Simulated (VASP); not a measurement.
Write the native input for VASP 6.6.1 that does the following.

* Task: single point
* Functional: PBEsol
* Potentials or basis: VASP PAW PBE potentials, release 64 (S, Mo_sv)
* Cutoff: 400 eV
* k mesh: 12 × 12 × 1
* Occupations: gaussian, width 0.04 eV
* Spin: no spin polarisation
* Dipole correction: yes
* Further INCAR settings: ALGO = Normal; EDIFF = 1e-06; NBANDS = 20; NELMDL = -8

The structure of MoS2 (r.ap) lies in POSCAR:

```
MoS2
1.0
    3.2045863699      0.0000000000      0.0000000000
   -1.6022931850      2.7752532050      0.0000000000
    0.0000000000      0.0000000000     24.5200000000
S Mo
2 1
Direct
    0.6666666667      0.3333333333      0.3079016514
    0.6666666667      0.3333333333      0.4339474677
    0.3333333333      0.6666666667      0.3709471009
```

These files were run (other wordings do the same):

INCAR

```
  PREC = Accurate
  ENCUT = 400
  EDIFF = 1E-6
  ISMEAR = 0
  SIGMA = 0.04
  LREAL = False
  LASPH = True
  NELM = 120
  ALGO = Normal
  ISIF = 2
  LWAVE = False
  LCHARG = False
  LDIPOL = True
  IDIPOL = 3
  DIPOL = 0.5 0.5 0.371
  GGA = PS
  NBANDS = 20
  GGA_COMPAT = False
  NELMDL = -8
```

KPOINTS

```
regular mesh
0
Gamma
  12 12 1
```

Potentials or basis: VASP PAW PBE potentials, release 64 (S, Mo_sv).

The run is started by

```sh
$ cat potpaw_PBE.64/S/POTCAR potpaw_PBE.64/Mo_sv/POTCAR > POTCAR
$ mpirun -np 1 vasp_std > vasp.out
```

It gave:

* Largest force: 0.164 eV/Å
* Band gap on the k mesh: 1.45 eV, indirect (least direct gap 1.59 eV)

Caveat: the PAW data sets were made with another functional, which shifts forces and pressure a little.

Run time: 50 s on 1 thread of Intel(R) Xeon(R) 6975P-C (Granite Rapids), with other jobs on the host, peak memory 0.27 GiB.
